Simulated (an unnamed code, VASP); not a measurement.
## Two plane-wave programs on MgCd5S6

```
CELL_PARAMETERS angstrom
3.85761 0.00000 0.00000
-1.92880 3.34078 0.00000
0.00000 0.00000 18.91553
ATOMIC_POSITIONS crystal
Mg 0.00000 0.00000 0.50000
Cd 0.00000 0.00000 0.00000
Cd 0.33333 0.66667 0.83115
Cd 0.66667 0.33333 0.66236
Cd 0.33333 0.66667 0.33764
Cd 0.66667 0.33333 0.16885
S 0.66667 0.33333 0.91555
S 0.00000 0.00000 0.74665
S 0.33333 0.66667 0.57708
S 0.66667 0.33333 0.42292
S 0.00000 0.00000 0.25335
S 0.33333 0.66667 0.08445
```

Alike in both runs: functional PBE; k mesh 6 × 6 × 1; occupations gaussian, width 0.1 eV; no spin polarisation.

The unnamed code relaxed the structure, and its values are those at the end. VASP's run is a single point on that final structure, the one shown.

|  | VASP | unnamed code |
| --- | --- | --- |
| version | VASP 6.6.1 | unnamed code |
| potentials or method | VASP PAW PBE potentials, release 64 (Mg, Cd, S) | scalar-relativistic, plane waves, PAW |
| plane-wave cutoff (eV) | 600 | 420 |
| valence electrons in the cell | 98 | 146 |

```tsv
	VASP	unnamed code	unnamed code less VASP
gap on the k mesh at the Fermi level (eV)	0.49	0.50	+0.008
least direct gap on the mesh (eV)	0.57	0.58	+0.008
pressure (GPa)	0.2	-0.1	-0.26
rms of the force components (eV/Å)	0.013	0.002	-0.0108
```

With one functional, cell and mesh, what is left measures potentials, basis and numerics. VASP's potentials hold 98 valence electrons a cell and the unnamed code's 146, so a difference there can come from the potentials and not from the codes.

Cost of the runs:

|  | unnamed code | VASP |
| --- | --- | --- |
| wall time | 65 s | not given |
| run on | 1 thread | 1 core |
| processor | Intel Xeon Platinum 8259CL (Skylake/Cascade Lake) | virtual AMD Turin |
| launch command | `dft run input.yaml --threads 1 --pin off --max-ram 2560MiB --backend cpu --events-out ev --progress --plain --runs-dir out` | `mpirun -np 1 vasp_std > vasp.out` |

Each time is that of a single run on a host shared with other jobs, which can slow it. The unnamed code's time covers its whole relaxation, of 5 steps. The unnamed code was a development build.
